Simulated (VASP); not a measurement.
Input of a VASP 6.6.1 run:

Contents of INCAR:

```
SYSTEM = InGaN2
PREC     = Accurate       ! precision mode
ENCUT    = 520            ! plane-wave cutoff, eV
EDIFF    = 1E-6           ! SCF threshold, eV
ISMEAR   = 0              ! smearing method
SIGMA    = 0.1            ! smearing width, eV
LREAL    = .FALSE.        ! projectors in reciprocal space
LASPH    = .TRUE.         ! aspherical terms in the spheres
NELM     = 80             ! most SCF steps
ALGO     = Normal         ! electronic algorithm
ISIF     = 2              ! what is computed and relaxed
LWAVE    = .FALSE.        ! write WAVECAR
LCHARG   = .TRUE.         ! write CHGCAR
GGA      = PE             ! functional
LELF     = .TRUE.         ! ELF
LVHAR    = .TRUE.       
NBANDS   = 46             ! bands
```

Contents of KPOINTS:

```
Automatic mesh
0
G
  4 4 4
  0 0 0
```

Contents of POSCAR:

```
InGaN2
1.0
    0.0000000000      3.9255772800      3.9255772800
    3.9255772800      0.0000000000      3.9255772800
    3.9255772800      3.9255772800      0.0000000000
In Ga N
2 2 4
Direct
    0.5000000000      0.5000000000      0.5000000000
    0.7500000000      0.7500000000      0.7500000000
    0.2500000000      0.2500000000      0.2500000000
    0.0000000000      0.0000000000      0.0000000000
    0.1250000000      0.1250000000      0.1250000000
    0.6250000000      0.1250000000      0.1250000000
    0.1250000000      0.1250000000      0.6250000000
    0.1250000000      0.6250000000      0.1250000000
```

Potentials or basis: VASP PAW PBE potentials, release 64 (In_d, Ga_d, N).

The run is started by

```console
$ cat potpaw_PBE.64/In_d/POTCAR potpaw_PBE.64/Ga_d/POTCAR potpaw_PBE.64/N/POTCAR > POTCAR
$ mpirun -np 1 vasp_std > vasp.out
```

**Question.** Predict the pressure.

**Answer.** 32.1 GPa.

**Question.** What does it give for the band gap on the k mesh?

**Answer.** Zero (band 36 reaches 5.15 eV, above the bottom of band 37 at 4.63 eV).

Caveat: spin-orbit coupling is left out, which moves the levels of the heavy elements.

Time and hardware: the PBE single point behind this (8 atoms in its input) took 56 s of wall time on one MPI rank of Intel Xeon Platinum 8559C (Emerald Rapids). The host was shared, so the time is rough.
